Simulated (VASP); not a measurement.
Set up this calculation in VASP 6.6.1, as the native input.

| Property | Result |
| --- | --- |
| Task | single point |
| Functional | r2SCAN |
| Potentials or basis | VASP PAW PBE potentials, release 64 (Si, O, H) |
| Cutoff | 580 eV |
| k mesh | 1 × 1 × 1 |
| Occupations | gaussian, width 0.02 eV |
| Spin | no spin polarisation |
| Dipole correction | no |
| Further INCAR settings | LREAL = Auto; ALGO = Normal; EDIFF = 1e-06; NBANDS = 235 |

The system is Si23H4O48 (a cell with a defect).

```
CELL_PARAMETERS angstrom
9.83160 0.00000 0.00000
-4.91580 8.51441 0.00000
0.00000 0.00000 10.81820
ATOMIC_POSITIONS crystal
Si 0.26684 0.00098 0.16347
Si 0.00285 0.27037 0.33570
Si 0.23061 0.23541 0.00010
Si 0.26535 0.99775 0.66365
Si 0.99321 0.26636 0.83503
Si 0.23231 0.22851 0.50175
Si 0.26828 0.50274 0.16721
Si 0.99978 0.76761 0.33315
Si 0.23386 0.73303 0.99665
Si 0.99892 0.76669 0.83271
Si 0.23443 0.73561 0.49762
Si 0.76924 0.00430 0.16724
Si 0.49845 0.26709 0.33264
Si 0.72664 0.23202 0.00030
Si 0.76572 0.00123 0.66690
Si 0.49457 0.26577 0.83203
Si 0.73277 0.23381 0.49924
Si 0.76517 0.50083 0.16730
Si 0.50119 0.77037 0.33205
Si 0.73508 0.73690 0.00121
Si 0.76319 0.49956 0.66634
Si 0.50465 0.76921 0.83163
Si 0.73275 0.73549 0.49969
O 0.06877 0.20662 0.44624
O 0.29612 0.36583 0.10991
O 0.14021 0.43474 0.27866
O 0.20246 0.06990 0.05539
O 0.36238 0.29444 0.39136
O 0.43070 0.13842 0.22135
O 0.06543 0.20987 0.94571
O 0.30388 0.35177 0.61665
O 0.13567 0.42902 0.77808
O 0.19971 0.05743 0.54993
O 0.35846 0.29582 0.88797
O 0.42848 0.13645 0.72173
O 0.06790 0.70632 0.44383
O 0.29912 0.86841 0.10315
O 0.13683 0.93004 0.27352
O 0.20408 0.56985 0.05801
O 0.36398 0.79940 0.38658
O 0.43429 0.64068 0.22152
O 0.06775 0.70498 0.94236
O 0.29936 0.86433 0.60902
O 0.13503 0.93004 0.77389
O 0.20585 0.56995 0.55544
O 0.35939 0.78706 0.88338
O 0.45745 0.64843 0.71430
O 0.56833 0.20467 0.44119
O 0.79072 0.36288 0.10970
O 0.63447 0.43318 0.27686
O 0.70322 0.06912 0.05732
O 0.86583 0.29920 0.39139
O 0.93374 0.14158 0.22412
O 0.56175 0.20462 0.94369
O 0.79140 0.36227 0.61097
O 0.63035 0.43231 0.77517
O 0.70537 0.06909 0.55548
O 0.85400 0.29271 0.88822
O 0.93076 0.13663 0.72449
O 0.56846 0.70787 0.44230
O 0.79902 0.86851 0.11014
O 0.63944 0.93563 0.27729
O 0.70548 0.57144 0.05743
O 0.86379 0.79712 0.38999
O 0.93059 0.63562 0.22438
O 0.56975 0.70901 0.94538
O 0.79447 0.86456 0.61073
O 0.63681 0.93933 0.77827
O 0.70413 0.56993 0.55610
O 0.86338 0.79661 0.88968
O 0.92852 0.63351 0.72462
H 0.45230 0.54777 0.72534
H 0.22975 0.35611 0.67555
H 0.29993 0.58452 0.59445
H 0.11633 0.47967 0.70696
```

One way to write it, as run:

POSCAR

```
Si23H4O48
1.0
    9.8316000000      0.0000000000      0.0000000000
   -4.9158000000      8.5144150000      0.0000000000
    0.0000000000      0.0000000000     10.8182000000
Si O H
23 48 4
Direct
    0.2668430000      0.0009767400      0.1634700000
    0.0028516000      0.2703680000      0.3357050000
    0.2306050000      0.2354080000      0.0001007300
    0.2653480000      0.9977494000      0.6636500000
    0.9932126000      0.2663560000      0.8350300000
    0.2323110000      0.2285110000      0.5017520000
    0.2682820000      0.5027390000      0.1672110000
    0.9997803800      0.7676140000      0.3331480000
    0.2338640000      0.7330290000      0.9966533000
    0.9989205000      0.7666930000      0.8327140000
    0.2344290000      0.7356140000      0.4976220000
    0.7692410000      0.0042952000      0.1672390000
    0.4984520000      0.2670890000      0.3326380000
    0.7266420000      0.2320240000      0.0002954000
    0.7657180000      0.0012322000      0.6669000000
    0.4945750000      0.2657660000      0.8320270000
    0.7327730000      0.2338080000      0.4992370000
    0.7651740000      0.5008340000      0.1672980000
    0.5011880000      0.7703670000      0.3320530000
    0.7350830000      0.7369020000      0.0012113000
    0.7631940000      0.4995590000      0.6663380000
    0.5046480000      0.7692100000      0.8316280000
    0.7327490000      0.7354920000      0.4996880000
    0.0687650000      0.2066210000      0.4462400000
    0.2961240000      0.3658270000      0.1099080000
    0.1402060000      0.4347450000      0.2786630000
    0.2024600000      0.0698960000      0.0553950000
    0.3623780000      0.2944360000      0.3913610000
    0.4306990000      0.1384180000      0.2213530000
    0.0654320000      0.2098730000      0.9457150000
    0.3038820000      0.3517710000      0.6166480000
    0.1356700000      0.4290170000      0.7780800000
    0.1997120000      0.0574320000      0.5499300000
    0.3584550000      0.2958220000      0.8879650000
    0.4284840000      0.1364520000      0.7217280000
    0.0679010000      0.7063220000      0.4438320000
    0.2991160000      0.8684090000      0.1031500000
    0.1368330000      0.9300380000      0.2735220000
    0.2040780000      0.5698520000      0.0580140000
    0.3639780000      0.7993980000      0.3865800000
    0.4342950000      0.6406840000      0.2215190000
    0.0677460000      0.7049810000      0.9423610000
    0.2993620000      0.8643310000      0.6090240000
    0.1350350000      0.9300380000      0.7738950000
    0.2058530000      0.5699500000      0.5554350000
    0.3593880000      0.7870590000      0.8833780000
    0.4574520000      0.6484340000      0.7143040000
    0.5683340000      0.2046660000      0.4411890000
    0.7907210000      0.3628830000      0.1097040000
    0.6344730000      0.4331810000      0.2768560000
    0.7032200000      0.0691220000      0.0573170000
    0.8658290000      0.2991990000      0.3913950000
    0.9337440000      0.1415760000      0.2241200000
    0.5617480000      0.2046160000      0.9436860000
    0.7914020000      0.3622690000      0.6109670000
    0.6303510000      0.4323090000      0.7751710000
    0.7053660000      0.0690910000      0.5554790000
    0.8539980000      0.2927100000      0.8882170000
    0.9307640000      0.1366270000      0.7244910000
    0.5684650000      0.7078670000      0.4422990000
    0.7990200000      0.8685060000      0.1101390000
    0.6394420000      0.9356300000      0.2772850000
    0.7054800000      0.5714430000      0.0574340000
    0.8637870000      0.7971160000      0.3899890000
    0.9305870000      0.6356190000      0.2243800000
    0.5697540000      0.7090080000      0.9453830000
    0.7944690000      0.8645580000      0.6107280000
    0.6368080000      0.9393260000      0.7782680000
    0.7041320000      0.5699330000      0.5561050000
    0.8633810000      0.7966100000      0.8896810000
    0.9285160000      0.6335080000      0.7246220000
    0.4522990000      0.5477660000      0.7253400000
    0.2297450000      0.3561110000      0.6755540000
    0.2999292200      0.5845226200      0.5944463800
    0.1163320000      0.4796660000      0.7069560000
```

INCAR.step1

```
SYSTEM = Si23H4O48
ALGO     = Normal         ! electronic algorithm
EDIFF    = 1E-5           ! SCF threshold, eV
ENCUT    = 580            ! plane-wave cutoff, eV
GGA      = PE             ! functional
GGA_COMPAT= .FALSE.      
ISMEAR   = 0              ! smearing method
LASPH    = .TRUE.         ! aspherical terms in the spheres
LCHARG   = .FALSE.        ! write CHGCAR
LREAL    = Auto         
LWAVE    = .TRUE.         ! write WAVECAR
NBANDS   = 235            ! bands
NELM     = 120            ! most SCF steps
PREC     = Accurate       ! precision mode
SIGMA    = 0.02           ! smearing width, eV
```

INCAR.step2

```
SYSTEM = Si23H4O48
ALGO     = Normal         ! electronic algorithm
EDIFF    = 1E-6           ! SCF threshold, eV
ENCUT    = 580            ! plane-wave cutoff, eV
GGA_COMPAT= .FALSE.      
ISIF     = 2              ! what is computed and relaxed
ISMEAR   = 0              ! smearing method
ISTART   = 1            
LASPH    = .TRUE.         ! aspherical terms in the spheres
LCHARG   = .FALSE.        ! write CHGCAR
LMIXTAU  = .TRUE.       
LREAL    = Auto         
LWAVE    = .FALSE.        ! write WAVECAR
METAGGA  = R2SCAN         ! meta-GGA
NBANDS   = 235            ! bands
NELM     = 120            ! most SCF steps
PREC     = Accurate       ! precision mode
SIGMA    = 0.02           ! smearing width, eV
```

KPOINTS

```
k-points
0
G
  1 1 1
  0 0 0
```

Potentials or basis: VASP PAW PBE potentials, release 64 (Si, O, H).

The run is started by

```console
$ cat potpaw_PBE.64/Si/POTCAR potpaw_PBE.64/O/POTCAR potpaw_PBE.64/H/POTCAR > POTCAR
$ cp INCAR.step1 INCAR
$ mpirun -np 1 vasp_gam > vasp.out
$ cp INCAR.step2 INCAR
$ mpirun -np 1 vasp_gam > vasp.out
```

Results of the run:

- Pressure: -2.9 GPa
- Largest force: 1.143 eV/Å
- Band gap on the k mesh: 6.39 eV

Caveat: the k points lie up to 0.74 Å⁻¹ apart; the PAW data sets were made with another functional, which shifts forces and pressure a little.

Run time: 26 min on 1 thread of Oxide Virtual Turin-like Processor, with other jobs on the host, peak memory 1.2 GiB.
